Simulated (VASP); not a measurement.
## TiP: single point with PBE

The system is TiP, a sheet with vacuum.

```
Ti P
1.0
     3.25416    0.00000    0.00000
    -1.62708    2.81819    0.00000
     0.00000    0.00000   20.00000
Ti P
2 2
Direct
  0.66667 0.33333 0.44126
  0.33333 0.66667 0.55874
  0.00000 0.00000 0.36060
  0.00000 0.00000 0.63940
```

The cell was generated, and may not be a known phase.

| Quantity | Value |
| --- | --- |
| Program | VASP 6.6.1 |
| Task | single point |
| Functional | PBE |
| Potentials or basis | VASP PAW PBE potentials, release 64 (Ti_sv, P) |
| Cutoff | 400 eV |
| k mesh | 6 × 6 × 1 |
| Occupations | gaussian, width 0.1 eV |
| Spin | no spin polarisation |
| Dipole correction | yes |
| Further INCAR settings | ALGO = Normal; EDIFF = 1e-06; NBANDS = 25; NELMDL = -8 |

```
Largest force          : 0.904 eV/Å
Band gap on the k mesh : zero (bands 17 and 18 overlap by 0.54 eV)
```

Forces on the atoms (eV/Å):
```
Ti   0.000  0.000 -0.716
Ti   0.000  0.000  0.716
P    0.000  0.000  0.904
P    0.000  0.000 -0.904
```

Levels at points of the mesh, in eV from the Fermi level:
```csv
k point,band 12,band 13,band 14,band 15,band 16,band 17,band 18,band 19,band 20,band 21
"(0.00, 0.00, 0.00)",-3.30,-0.27,-0.14,-0.14,0.14,0.14,0.62,1.37,1.57,1.57
"(0.50, 0.00, 0.00)",-4.04,-1.86,-1.64,-0.71,-0.53,-0.14,0.12,0.29,0.80,2.69
```

Run time: 73 s on 1 thread of Intel Xeon 8481C (shared host), peak memory 0.25 GiB.

Caveat: the k points lie up to 0.37 Å⁻¹ apart, too coarse for converged energies and pressures of a metal.
